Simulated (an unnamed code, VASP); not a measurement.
## Al2Cu: VASP beside the unnamed code

File INCAR:

```
SYSTEM = Al2Cu
PREC     = Accurate       ! precision mode
ENCUT    = 520            ! plane-wave cutoff, eV
EDIFF    = 1E-6           ! SCF threshold, eV
ISMEAR   = 0              ! smearing method
SIGMA    = 0.15           ! smearing width, eV
LREAL    = .False.        ! projectors in reciprocal space
LASPH    = .True.         ! aspherical terms in the spheres
NELM     = 80             ! most SCF steps
ALGO     = Fast           ! electronic algorithm
ISIF     = 2              ! what is computed and relaxed
LWAVE    = .False.        ! write WAVECAR
LCHARG   = .True.         ! write CHGCAR
LELF     = .True.         ! ELF
LVHAR    = .True.       
NBANDS   = 16             ! bands
```

File KPOINTS:

```
regular mesh
0
Gamma
  10 10 14
  0 0 0
```

File POSCAR:

```
Al2Cu
1.0
    4.1366000000      0.0000000000      0.0000000000
    0.0000000000      4.1366000000      0.0000000000
    0.0000000000      0.0000000000      2.8213781230
Al Cu
2 1
Direct
    0.5000000000      0.0000000000      0.5000000000
    0.0000000000      0.5000000000      0.5000000000
    0.0000000000      0.0000000000      0.0000000000
```

Input for the unnamed code:

```yaml
crystal:
  lattice:
    - [4.1366, 0.0, 0.0]
    - [0.0, 4.1366, 0.0]
    - [0.0, 0.0, 2.821378123]
  atoms:
    - { symbol: Al, position: [0.5, 0.0, 0.5] }
    - { symbol: Al, position: [0.0, 0.5, 0.5] }
    - { symbol: Cu, position: [0.0, 0.0, 0.0] }
basis:
  ecutwfc: 520.0
kpoints:
  mp_grid: { grid: [10, 10, 14] }
hamiltonian:
  xc: lda
  pseudopotentials: { kind: paw, paw: { folder: soft_1 } }
scf:
  occupations: { method: gaussian, width: 0.15 }
output:
  forces: true
  stress: true
  eigenvalues: true
```

Alike in both runs: task single point; functional LDA; k mesh 10 × 10 × 14; occupations gaussian, width 0.15 eV; no spin polarisation.

|  | VASP | unnamed code |
| --- | --- | --- |
| version | VASP 6.6.1 | unnamed code |
| potentials or method | VASP PAW LDA potentials, release 64 (Al, Cu), cutoff 520 eV | scalar-relativistic, plane waves, PAW |
| valence electrons in the cell | 17 | 25 |

|  | VASP | unnamed code | unnamed code less VASP |
| --- | --- | --- | --- |
| gap on the k mesh at the Fermi level (eV) | none | none | - |
| pressure (GPa) | -4.1 | -4.2 | -0.15 |
| traceless stress, the component that is largest in VASP (GPa) | 0.91 | 0.95 | +0.038 |

LDA's correlation is that of Perdew and Zunger in VASP and of Perdew and Wang (1992) in the unnamed code. A gap of «none» marks a metal or a gap that the smearing closes. VASP's potentials hold 17 valence electrons a cell and the unnamed code's 25, so a difference there can come from the potentials and not from the codes.

Run times:

- unnamed code: 11 s of wall time on 2 threads of an Arm Neoverse N1, started by `dft run input.yaml --threads 2 --pin off --max-ram 4096MiB --backend cpu --events-out ev --progress --plain --runs-dir out`.

Each run was timed once on a host shared with other jobs, which can slow it. A run may also have computed things that aren't shown. The unnamed code was a development build.
